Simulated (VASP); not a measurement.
Input of a VASP 6.6.1 run:

File INCAR:

```
SYSTEM = Al25N24
PREC = Accurate
ENCUT = 520
EDIFF = 1E-7
ISMEAR = 0
SIGMA = 0.01
LREAL = Auto
LASPH = .TRUE.
NELM = 150
ALGO = Normal
ISIF = 2
LWAVE = .FALSE.
LCHARG = .TRUE.
ISPIN = 2
MAGMOM = 0 0 0 0 0.1 0 0 0 0 0 0.1 0.1 0 0.1 0 0 0 0 0.1 0.1 0 0 0 0 0.1 0 0 0 0 0 0 0 0 0 0 0 0 0 0 0 0 0.1 0 0 0 0.1 0 0 0.1
LORBIT = 11
GGA = PE
LELF = .TRUE.
LVHAR = .TRUE.
NBANDS = 132
LUSENCCL = .FALSE.
```

The input KPOINTS:

```
Automatic mesh
0
Gamma
  2 2 2
  0.5 0.5 0.5
```

POSCAR

```
Al25N24
1.0
    3.1302084199     -5.4216800216      5.0180433219
    3.1302084199      5.4216800216      5.0180433219
   -6.2604168399      0.0000000000      5.0180433219
Al N
25 24
Direct
    0.6656509754      0.3331132851      0.4996499683
    0.9944854297      0.6589638652      0.8260735518
    0.3331132851      0.4996499683      0.6656509754
    0.8304935023      0.5014181960      0.1644336762
    0.1808877638      0.3605594198      1.0017639087
    0.4996499683      0.6656509754      0.3331132851
    0.8260735518      0.9944854297      0.6589638652
    0.1644336762      0.8304935023      0.5014181960
    0.5014181960      0.1644336762      0.8304935023
    0.6589638652      0.8260735518      0.9944854297
    1.0017639087      0.1808877638      0.3605594198
    0.3605594198      1.0017639087      0.1808877638
    0.6649346457      0.4946354418      0.8313708675
    0.9892984867      0.8298946504      0.1471462782
    0.3346651003      0.6705843703      0.9972583691
    0.8313708675      0.6649346457      0.4946354418
    0.1680337686      0.5058445788      0.3333507084
    0.4946354418      0.8313708675      0.6649346457
    0.8298946504      0.1471462782      0.9892984867
    0.1471462782      0.9892984867      0.8298946504
    0.5058445788      0.3333507084      0.1680337686
    0.6705843703      0.9972583691      0.3346651003
    0.9972583691      0.3346651003      0.6705843703
    0.3333507084      0.1680337686      0.5058445788
    0.0980324984      0.0980324984      0.0980324984
    0.7932716243      0.4611092604      0.6251462835
    0.1269505451      0.7718819471      0.9490034485
    0.4611092604      0.6251462835      0.7932716243
    0.9599219913      0.6269875341      0.2890231161
    0.3053532518      0.4704790359      0.1323898529
    0.6251462835      0.7932716243      0.4611092604
    0.9490034485      0.1269505451      0.7718819471
    0.2890231161      0.9599219913      0.6269875341
    0.6269875341      0.2890231161      0.9599219913
    0.7718819471      0.9490034485      0.1269505451
    0.1323898529      0.3053532518      0.4704790359
    0.4704790359      0.1323898529      0.3053532518
    0.4619163304      0.2949782116      0.6287141926
    0.7902718147      0.6230577113      0.9569604407
    0.1277919143      0.4573145447      0.7926829965
    0.6287141926      0.4619163304      0.2949782116
    0.9571056293      0.2978773197      0.1267121409
    0.2949782116      0.6287141926      0.4619163304
    0.6230577113      0.9569604407      0.7902718147
    0.9569604407      0.7902718147      0.6230577113
    0.2978773197      0.1267121409      0.9571056293
    0.4573145447      0.7926829965      0.1277919143
    0.7926829965      0.1277919143      0.4573145447
    0.1267121409      0.9571056293      0.2978773197
```

Potentials or basis: VASP PAW PBE potentials, release 64 (Al, N).

The run is started by

```bash
$ cat potpaw_PBE.64/Al/POTCAR potpaw_PBE.64/N/POTCAR > POTCAR
$ mpirun -np 1 vasp_std > vasp.out
```

(1) What does it give for the largest force?

(2) Estimate the net moment.

(3) Estimate the band gap on the k mesh.

(4) What does it give for the site moments?

## Answers

(1) 0.024 eV/Å.

(2) 1.00 μB per cell.

(3) 0.55 eV.

(4) Al +0.00, +0.01, -0.00, +0.05 (each value once); N +0.00, +0.01, +0.06 (each value once) μB.

Caveat: the cell differs from its parent crystal (with an interstitial atom, then relaxed in part).

Timing: the PBE single point behind this (49 atoms in its input) took 2.4 min (wall time) on one NVIDIA H100 GPU, with one MPI rank of AMD EPYC 7R13 (Zen 3). The host and GPU were shared, so the time is rough.
